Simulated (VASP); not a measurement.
# Mg6HO6 in VASP: a series of runs

Mg6HO6 is run at these levels: LDA; tasks: single point.

All numbers are computed with VASP 6.6.1; they aren't measurements. Logs are shortened: lines on timing, memory, paths and dates and some standing lists are left out, and cuts for length are marked.

### Step 1. The cell of the first run

The cell holds a slab with vacuum, 26 atoms: a = 6.034 Å, b = 6.034 Å, c = 18.158 Å, α = 90.00°, β = 90.00°, γ = 60.00°.

### Step 2. Single point, LDA

INCAR

```
PREC = Accurate
ENCUT = 520
EDIFF = 1E-6
ISMEAR = 0
SIGMA = 0.02
LREAL = Auto
LASPH = True
NELM = 100
ALGO = Normal
ISIF = 2
LWAVE = False
LCHARG = True
LELF = True
LVHAR = True
NBANDS = 68
```

KPOINTS

```
regular mesh
0
Gamma
  2 2 1
```

POSCAR

```
Mg6HO6
1.0
    6.0337420000      0.0000000000      0.0000000000
    3.0168710000      5.2253740000      0.0000000000
    0.0000000000      0.0000000000     18.1581620000
Mg O H
12 12 2
Direct
    0.0000000000      0.0000000000      0.0550717082
    0.0000000829      0.5000000000      0.0550717082
    0.5000000000      0.0000000000      0.0550717082
    0.5000000829      0.5000000000      0.0550717082
    0.6645853016      0.6682160932      0.1970787021
    0.6640234830      0.1617644976      0.1980260447
    0.1538666293      0.6702886722      0.1982657165
    0.1711361784      0.1636703899      0.1933997505
    0.3165627826      0.3462490915      0.3278494817
    0.3108287478      0.8384065906      0.3248310044
    0.8299483100      0.3294960322      0.3219788985
    0.7743783391      0.8584874499      0.3555087789
    0.3333332824      0.8333332695      0.1228997186
    0.3333333652      0.3333332695      0.1228997186
    0.8333332824      0.8333332695      0.1228997186
    0.8333333652      0.3333332695      0.1228997186
    0.9980418392      0.4875243380      0.2505116432
    1.0005899895      0.0092709153      0.2493751846
    0.4933355348      0.5012795256      0.2493780483
    0.4968248478     -0.0036826072      0.2557658644
    0.6401738909      0.2085186630      0.3804614696
    0.6316010568      0.6505890296      0.3828951410
    0.1579116425      0.1698110030      0.3765864078
    0.1325861805      0.6842828858      0.3689798009
    0.1459442327      0.1708074867      0.4297329763
   -0.4035822699      0.5342821394      0.4127939271
```

Potentials or basis: VASP PAW LDA potentials, release 64 (Mg, O, H).

Launch:

```bash
cat potpaw_LDA.64/Mg/POTCAR potpaw_LDA.64/O/POTCAR potpaw_LDA.64/H/POTCAR > POTCAR
mpirun -np 1 vasp_std > vasp.out
```

OUTCAR:

```text
PREC = Accurate
   ENCUT = 520
   EDIFF = 1E-6
   ISMEAR = 0
   LREAL = Auto
   LASPH = True
   NELM = 100
   ISIF = 2

 ion  position               nearest neighbor table
   1  0.000  0.000  0.055-  16 2.13  13 2.13  15 2.13   4 3.02   2 3.02   3 3.02   3 3.02   2 3.02
                             4 3.02   8 3.06   7 3.12   6 3.13
   2  0.000  0.500  0.055-  15 2.13  14 2.13  16 2.13   1 3.02   3 3.02   4 3.02   4 3.02   3 3.02
                             1 3.02   8 3.07   7 3.10   5 3.12
   3  0.500  0.000  0.055-  14 2.13  15 2.13  13 2.13   2 3.02   4 3.02   1 3.02   1 3.02   4 3.02
                             2 3.02   8 3.04   6 3.10   5 3.11
   4  0.500  0.500  0.055-  13 2.13  16 2.13  14 2.13   3 3.02   1 3.02   2 3.02   2 3.02   1 3.02
                             3 3.02   5 3.11   6 3.14   7 3.17
   5  0.665  0.668  0.197-  17 2.00  19 2.01  20 2.02  13 2.19  15 2.20  16 2.21  11 2.88   7 2.96
                            10 2.97   6 2.98   8 2.98   8 3.05   6 3.06   7 3.08   3 3.11   4 3.11
   6  0.664  0.162  0.198-  18 1.99  19 2.00  20 2.03  15 2.19  14 2.20  16 2.24  11 2.85   7 2.96
                             8 2.97   9 2.98   5 2.98   5 3.06   8 3.07   7 3.07   3 3.10   1 3.13
   7  0.154  0.670  0.198-  19 2.00  18 2.00  17 2.01  15 2.16  14 2.23  13 2.25  10 2.86   9 2.90
                             5 2.96   6 2.96   8 3.01   8 3.03   6 3.07   5 3.08   2 3.10   1 3.12
   8  0.171  0.164  0.193-  18 1.98  17 1.99  20 2.04  13 2.15  14 2.16  16 2.18  10 2.93  11 2.94
                             6 2.97   5 2.98   9 2.99   7 3.01   7 3.03   3 3.04   5 3.05   1 3.06
   9  0.317  0.346  0.328-  24 1.92  21 1.95  23 1.96  17 2.18  19 2.25  20 2.25   7 2.90  12 2.90
                            10 2.95   6 2.98   8 2.99  11 2.99  11 3.05  10 3.08  12 3.22
  10  0.311  0.838  0.325-  24 1.91  23 1.97  22 1.99  18 2.12  20 2.19  19 2.23   7 2.86  12 2.91
                             8 2.93  11 2.93   9 2.95   5 2.97   9 3.08  11 3.10  12 3.23
  11  0.830  0.329  0.322-  21 1.95  23 1.98  22 2.02  26 2.12  18 2.13  17 2.14  19 2.20   6 2.85
                             5 2.88  10 2.93   8 2.94   9 2.99   9 3.05  12 3.08  12 3.10  10 3.10
  12  0.774  0.858  0.356-  24 1.89  21 1.90  22 1.91  20 2.32  17 2.73  18 2.77   9 2.90  10 2.91
                            11 3.08  11 3.10   9 3.22  10 3.23   6 3.28   5 3.29   7 3.48
  13  0.333  0.833  0.123-   4 2.13   1 2.13   3 2.13   8 2.15   5 2.19   7 2.25
  14  0.333  0.333  0.123-   3 2.13   2 2.13   4 2.13   8 2.16   6 2.20   7 2.23
  15  0.833  0.833  0.123-   2 2.13   3 2.13   1 2.13   7 2.16   6 2.19   5 2.20
  16  0.833  0.333  0.123-   1 2.13   4 2.13   2 2.13   8 2.18   5 2.21   6 2.24
  17  0.998  0.488  0.251-   8 1.99   5 2.00   7 2.01  11 2.14   9 2.18  12 2.73
  18  0.001  0.009  0.249-   8 1.98   6 1.99   7 2.00  10 2.12  11 2.13  12 2.77
  19  0.493  0.501  0.249-   7 2.00   6 2.00   5 2.01  11 2.20  10 2.23   9 2.25
  20  0.497  0.996  0.256-   5 2.02   6 2.03   8 2.04  10 2.19   9 2.25  12 2.32
  21  0.640  0.209  0.380-  12 1.90   9 1.95  11 1.95
  22  0.632  0.651  0.383-  26 0.99  12 1.91  10 1.99  11 2.02
  23  0.158  0.170  0.377-  25 0.97   9 1.96  10 1.97  11 1.98
  24  0.133  0.684  0.369-  12 1.89  10 1.91   9 1.92
  25  0.146  0.171  0.430-  23 0.97
  26  0.596  0.534  0.413-  22 0.99  11 2.12

  LATTYP: Found a hexagonal cell.
 ALAT       =     6.0337421283
 C/A-ratio  =     3.0094362029

  Lattice vectors:

 A1 = (  -3.0168710000,  -5.2253740000,   0.0000000000)
 A2 = (   6.0337420000,   0.0000000000,   0.0000000000)
 A3 = (   0.0000000000,   0.0000000000,  18.1581620000)

Analysis of symmetry for initial positions (statically):
=====================================================================
 Subroutine PRICEL returns:
 Original cell was already a primitive cell.

 Routine SETGRP: Setting up the symmetry group for a
 hexagonal supercell.

 Subroutine GETGRP returns: Found  1 space group operations
 (whereof  1 operations were pure point group operations)
 out of a pool of 24 trial point group operations.

The static configuration has the point symmetry C_1 .

Analysis of symmetry for dynamics (positions and initial velocities):
=====================================================================
 Subroutine PRICEL returns:
 Original cell was already a primitive cell.

 Routine SETGRP: Setting up the symmetry group for a
 hexagonal supercell.

 Subroutine GETGRP returns: Found  1 space group operations
 (whereof  1 operations were pure point group operations)
 out of a pool of 24 trial point group operations.

The dynamic configuration has the point symmetry C_1 .

 Subroutine INISYM returns: Found  1 space group operations
 (whereof  1 operations are pure point group operations),
 and found     1 'primitive' translations

----------------------------------------------------------------------------------------

                                     Primitive cell

  volume of cell :     572.5007

  direct lattice vectors                    reciprocal lattice vectors
[... 78 lines left out ...]

  Length of vectors
     0.095686933  0.095686931  0.055071653

  Shift w.r.t. Gamma in fractional coordinates (k-lattice)
     0.000000000  0.000000000  0.000000000

 Subroutine IBZKPT returns following result:
 ===========================================

 Found      4 irreducible k-points:

 Following reciprocal coordinates:
            Coordinates               Weight
  0.000000  0.000000  0.000000      1.000000
  0.500000 -0.000000  0.000000      1.000000
  0.500000  0.500000  0.000000      1.000000
  0.000000  0.500000  0.000000      1.000000
   k-points           NKPTS =      4   k-points in BZ     NKDIM =      4   number of bands    NBANDS=     68
   number of dos      NEDOS =    301   number of ions     NIONS =     26
   total plane-waves  NPLWV = 322560
   dimension x,y,z NGX =    48 NGY =   48 NGZ =  140
   dimension x,y,z NGXF=    96 NGYF=   96 NGZF=  280
   ions per type =              12  12   2
   NGX,Y,Z   is equivalent  to a cutoff of  13.23, 13.23, 12.82 a.u.
   NGXF,Y,Z  is equivalent  to a cutoff of  26.45, 26.45, 25.64 a.u.
 SYSTEM =  unknown system
   PREC   = accura    normal or accurate (medium, high low for compatibility)
   ISTART =      0    job   : 0-new  1-cont  2-samecut
   ICHARG =      2    charge: 1-file 2-atom 10-const
   ISPIN  =      1    spin polarized calculation?
   LNONCOLLINEAR =      F non collinear calculations
   LSORBIT =      F    spin-orbit coupling
   LASPH  =      T    aspherical Exc in radial PAW
   ENCUT  =  520.0 eV  38.22 Ry    6.18 a.u.  11.22 11.22 33.76*2*pi/ulx,y,z
   NELM   =    100;   NELMIN=  2; NELMDL= -5     # of ELM steps
   EDIFF  = 0.1E-05   stopping-criterion for ELM
   LREAL  =      T    real-space projection
   EDIFFG = 0.1E-04   stopping-criterion for IOM
   NSW    =      0    number of steps for IOM
   IBRION =     -1    ionic relax: 0-MD 1-quasi-New 2-CG
   NFREE  =      0    steps in history (QN), initial steepest desc. (CG)
   ISIF   =      2    stress and relaxation
   ISYM   =      2    0-nonsym 1-usesym 2-fastsym
   POTIM  = 0.5000    time-step for ionic-motion
   TEBEG  =    0.0;   TEEND  =   0.0 temperature during run
   PSTRESS=    0.0 pullay stress
   NELECT =      98.0000    total number of electrons
   NUPDOWN=      -1.0000    fix difference up-down
   EMIN   =  10.00;   EMAX   =-10.00  energy-range for DOS
   EFERMI =   0.00;   METHOD = LEGACY
   ISMEAR =     0;   SIGMA  =   0.02  broadening in eV -4-tet -1-fermi 0-gaus
   EFERMI_NEDOS =   21; number of points for ismear=-14 and -15
   IALGO  =     38    algorithm
   IMIX   =      4    mixing-type and parameters
     AMIX     =   0.40;   BMIX     =  1.00
     AMIX_MAG =   1.60;   BMIX_MAG =  1.00
  volume/ion in A,a.u.               =      22.02       148.59
  Fermi-wavevector in a.u.,A,eV,Ry     =   0.908988  1.717738 11.241941  0.826259
  Thomas-Fermi vector in A             =   2.032979
   LORBIT       =      0    0 simple, 1 ext, 2 COOP (PROOUT), +10 PAW based schemes
   GGA     = CA    functional components
   LHFCALC =     F    Hartree Fock is set to
   AEXX    =    0.0000 exact exchange contribution
   IVDW    =     0    specifies the selected vdW correction
   LEPSILON=     F    determine dielectric tensor
   LRPA    =     F    only Hartree local field effects (RPA)
 non-spin polarized calculation
 Gauss-broadening in eV      SIGMA  =   0.02
  energy-cutoff  :      520.00
  volume of cell :      572.50
 maximum number of plane-waves:     15487
 NGX is ok and might be reduce to    48

 number of electron      97.9999997 magnetization

 Free energy of the ion-electron system (eV)
  ---------------------------------------------------
  ext. energy  EPLUGINS =         0.00000000
  ---------------------------------------------------
  free energy    TOTEN  =      -152.96620933 eV

  energy without entropy =     -152.95225182  energy(sigma->0) =     -152.95923057

 E-fermi :  -1.8177     XC(G=0):  -5.8151

 val. band max:       -1.8222545450   @ k =   0.5000   0.5000   0.0000
 cond. band min:      -1.8166122964   @ k =   0.0000   0.0000   0.0000
 fundamental gap:      0.0056422485
 Fermi energy:        -1.8177378838

 k-point     1 :       0.0000    0.0000    0.0000
  band No.  band energies     occupation
      1     -19.7926      2.00000
      2     -19.5710      2.00000
      3     -19.2018      2.00000
      4     -18.9050      2.00000
      5     -18.8950      2.00000
      6     -18.8876      2.00000
[... 245 lines left out ...]
     60       4.9626      0.00000
     61       5.1980      0.00000
 [bands above 61 left out]

------------------------ aborting loop because EDIFF is reached ----------------------------------------

  FORCE on cell =-STRESS in cart. coord.  units (eV):
  Direction    XX          YY          ZZ          XY          YZ          ZX
  --------------------------------------------------------------------------------------
  -------------------------------------------------------------------------------------
  Total       -3.3034300     -3.3875783    -10.1775390      1.2167202      0.3922179      0.7943172
  in kB       -9.2448462     -9.4803401    -28.4824506      3.4050640      1.0976453      2.2229442
  external PRESSURE =     -15.7358790 kB  Pullay stress =       0.0000000 kB

 VOLUME and BASIS-vectors are now :
 -----------------------------------------------------------------------------
  energy-cutoff  :      520.00
  volume of cell :      572.50
      direct lattice vectors                 reciprocal lattice vectors
     6.033742000  0.000000000  0.000000000     0.165734630 -0.095686931  0.000000000
     3.016871000  5.225374000  0.000000000     0.000000000  0.191373861  0.000000000
     0.000000000  0.000000000 18.158162000     0.000000000  0.000000000  0.055071653

 POSITION                                       TOTAL-FORCE (eV/Angst)
 -----------------------------------------------------------------------------------
      0.00000      0.00000      1.00000        -0.075109     -0.079768      1.846482
      1.50844      2.61269      1.00000         0.043004      0.090430      1.816921
      3.01687      0.00000      1.00000         0.084163     -0.030697      1.703886
      4.52531      2.61269      1.00000        -0.064207      0.013615      1.944607
      6.02586      3.49168      3.57859         0.007520     -0.008150     -0.027677
      4.49457      0.84528      3.59579        -0.003571     -0.013972     -0.027377
[... 18 lines left out ...]
      1.39589      0.89253      7.80316        -0.008578     -0.018354      0.177635
      5.21049      2.79182      7.49558         0.037247      0.105025      0.185697
 -----------------------------------------------------------------------------------
    total drift:                               -0.005846      0.007140      0.007326

  FREE ENERGIE OF THE ION-ELECTRON SYSTEM (eV)
  ---------------------------------------------------
  free  energy   TOTEN  =      -152.9662093285 eV

  energy  without entropy=     -152.9522518173  energy(sigma->0) =     -152.95923057
```

Wall time 6.2 min (1 thread of Intel Xeon 6975P-C (Granite Rapids), shared host); peak memory 0.54 GiB.

Results:

- Free energy: -152.9662 eV
- Largest force: 2.031 eV/Å
- Band gap on the k mesh: zero (filled and empty bands overlap)

Forces in eV/Å, atoms in the order of the input:
```
Mg  -0.075 -0.080  1.846
Mg   0.043  0.090  1.817
Mg   0.084 -0.031  1.704
Mg  -0.064  0.014  1.945
Mg   0.008 -0.008 -0.028
Mg  -0.004 -0.014 -0.027
Mg   0.000 -0.009 -0.021
Mg  -0.001 -0.001 -0.015
Mg  -0.017 -0.042 -0.074
Mg   0.041  0.024 -0.088
Mg  -0.007 -0.007 -0.069
Mg   0.022 -0.067 -0.110
O    0.057  0.047 -1.796
O   -0.087 -0.127 -1.696
O   -0.104  0.014 -1.485
O    0.000  0.035 -2.031
O   -0.002  0.008  0.034
O   -0.010 -0.004  0.031
O   -0.016 -0.006  0.042
O   -0.022  0.005  0.010
O    0.008 -0.043 -0.035
O    0.082  0.131 -0.151
O   -0.020  0.014 -0.199
O    0.057 -0.029  0.032
H   -0.009 -0.018  0.178
H    0.037  0.105  0.186
```

Caveat: the k points lie up to 0.60 Å⁻¹ apart; there is no dipole correction, which matters where the two faces differ.

### Step 3. Single point, LDA

INCAR

```
SYSTEM = Mg6HO6
  ALGO = Normal
  EDIFF = 1E-7
  ENCUT = 520
  ISIF = 2
  ISMEAR = 0
  LASPH = .TRUE.
  LCHARG = .TRUE.
  LELF = .TRUE.
  LREAL = Auto
  LVHAR = .TRUE.
  LWAVE = .FALSE.
  NBANDS = 68
  NELM = 60
  PREC = Accurate
  SIGMA = 0.02
```

KPOINTS

```
k-points
0
G
  2 2 1
  0 0 0
```

POSCAR

```
Mg6HO6
1.0
    6.0337420000      0.0000000000      0.0000000000
    3.0168710000      5.2253740000      0.0000000000
    0.0000000000      0.0000000000     18.1581620000
Mg O H
12 12 2
Direct
    0.0000000000      0.0000000000      0.0550716532
    0.0000000829      0.5000000000      0.0550716532
    0.5000000000      0.0000000000      0.0550716532
    0.5000000829      0.5000000000      0.0550716532
    0.6640229517      0.6742110708      0.1980269259
    0.6645900095      0.1671895638      0.1970849803
    0.1538576361      0.6758511448      0.1982669832
    0.1711594759      0.1651893242      0.1933965563
    0.3108119060      0.3507972826      0.3248299580
    0.3165384217      0.8371974906      0.3278429832
    0.8299617296      0.3405541881      0.3219728957
    0.7742169181      0.8671938123      0.3555704041
    0.3333332824      0.8333332695      0.1228997186
    0.3333333652      0.3333332695      0.1228997186
    0.8333334481      0.8333332695      0.1228997186
    0.8333333652      0.3333332695      0.1228997186
    1.0005912848      0.4901241519      0.2493714948
    0.9980633438      0.0144458559      0.2505023912
    0.4933272004      0.5053885138      0.2493786541
    0.4968323409      0.0068368312      0.2557734643
    0.6315574950      0.2178896668      0.3829068162
    0.6401016021      0.6512691723      0.3804816809
    0.1579234654      0.1722793431      0.3765865730
    0.1324585522      0.6832142541      0.3689470333
    0.1459059973      0.1832354966      0.4297333618
   -0.4035655785      0.3695138377      0.4127472814
```

Potentials or basis: VASP PAW LDA potentials, release 64 (Mg, O, H).

Launch:

```bash
cat potpaw_LDA.64/Mg/POTCAR potpaw_LDA.64/O/POTCAR potpaw_LDA.64/H/POTCAR > POTCAR
mpirun -np 1 vasp_std > vasp.out
```

Wall time 6.1 min (1 thread of Intel Xeon 6975P-C (Granite Rapids), shared host); peak memory 0.53 GiB.

It converged, with:

```
Free energy            : -152.9655 eV
Largest force          : 2.032 eV/Å
Band gap on the k mesh : zero (filled and empty bands overlap)
```

Forces in eV/Å, atoms in the order of the input:
```
Mg  -0.057 -0.083  1.817
Mg   0.032  0.105  1.847
Mg   0.069 -0.058  1.704
Mg  -0.044  0.049  1.945
Mg   0.011  0.010 -0.027
Mg   0.011 -0.003 -0.028
Mg   0.007  0.005 -0.020
Mg   0.000  0.002 -0.015
Mg  -0.001 -0.046 -0.087
Mg   0.026  0.035 -0.073
Mg   0.003  0.009 -0.070
Mg   0.071  0.015 -0.110
O    0.067  0.138 -1.697
O   -0.012 -0.073 -1.796
O   -0.064  0.083 -1.485
O   -0.030 -0.017 -2.032
O   -0.002  0.010  0.030
O   -0.008 -0.001  0.034
O   -0.002  0.016  0.042
O   -0.015  0.018  0.010
O   -0.073 -0.136 -0.150
O    0.041  0.014 -0.036
O   -0.022  0.010 -0.198
O    0.054 -0.034  0.031
H    0.012  0.017  0.177
H   -0.073 -0.086  0.185
```

Levels at points of the mesh, in eV from the Fermi level:
| k point | band 47 | band 48 | band 49 | band 50 | band 51 | band 52 |
| --- | --- | --- | --- | --- | --- | --- |
| (0.00, 0.00, 0.00) | -0.17 | -0.11 | 0.00 | 2.32 | 2.34 | 2.35 |
| (0.50, 0.00, 0.00) | -0.20 | -0.16 | -0.02 | 0.00 | 1.76 | 1.77 |
| (0.50, 0.50, 0.00) | -0.15 | -0.12 | -0.03 | 0.01 | 1.76 | 1.77 |
| (0.00, 0.50, 0.00) | -0.12 | -0.10 | 0.00 | 0.01 | 1.76 | 1.77 |

Caveat: the k points lie up to 0.60 Å⁻¹ apart; there is no dipole correction, which matters where the two faces differ.
